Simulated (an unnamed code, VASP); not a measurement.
# One calculation of AlAuC4N4, two programs

```
CELL_PARAMETERS angstrom
5.83412 0.00000 0.00000
0.00000 5.83412 0.00000
0.00000 0.00000 5.83412
ATOMIC_POSITIONS crystal
Al 0.00000 0.00000 0.00000
C 0.18555 0.18555 0.18555
C 0.18555 0.81445 0.81445
C 0.81445 0.18555 0.81445
C 0.81445 0.81445 0.18555
Au 0.50000 0.50000 0.50000
N 0.30134 0.30134 0.30134
N 0.30134 0.69866 0.69866
N 0.69866 0.30134 0.69866
N 0.69866 0.69866 0.30134
```

Alike in both runs: task single point; functional PBE; k mesh 4 × 4 × 4; occupations gaussian, width 0.1 eV; no spin polarisation.

```csv
,VASP,unnamed code
version,VASP 6.6.1,unnamed code
potentials or method,"VASP PAW PBE potentials, release 64 (Al, C, Au_sv_GW, N)","scalar-relativistic, plane waves, PAW"
plane-wave cutoff (eV),700,420
valence electrons in the cell,58,58
```

```csv
,VASP,unnamed code,unnamed code less VASP
gap on the k mesh at the Fermi level (eV),3.32,3.31,-0.007
least direct gap on the mesh (eV),3.37,3.36,-0.006
pressure (GPa),7.4,7.2,-0.12
rms of the force components (eV/Å),1.022,1.200,+0.1777
```

Atom by atom the forces differ by 0.179 eV/Å (rms over components).

Spin-orbit coupling is off throughout. Noted on VASP's run: the standard files for N, O and F lose accuracy on very short bonds.

How long it took:

- unnamed code: 4.1 s of wall time on 1 thread of an Intel Xeon Platinum 8488C (Sapphire Rapids), started by `dft run input.yaml --threads 1 --pin off --max-ram 2560MiB --backend cpu --events-out ev --progress --plain --runs-dir out`.

Each run was timed once on a host shared with other jobs, which can slow it. A run may also have computed things that aren't shown. The unnamed code was a development build. These times show the scale of the cost.
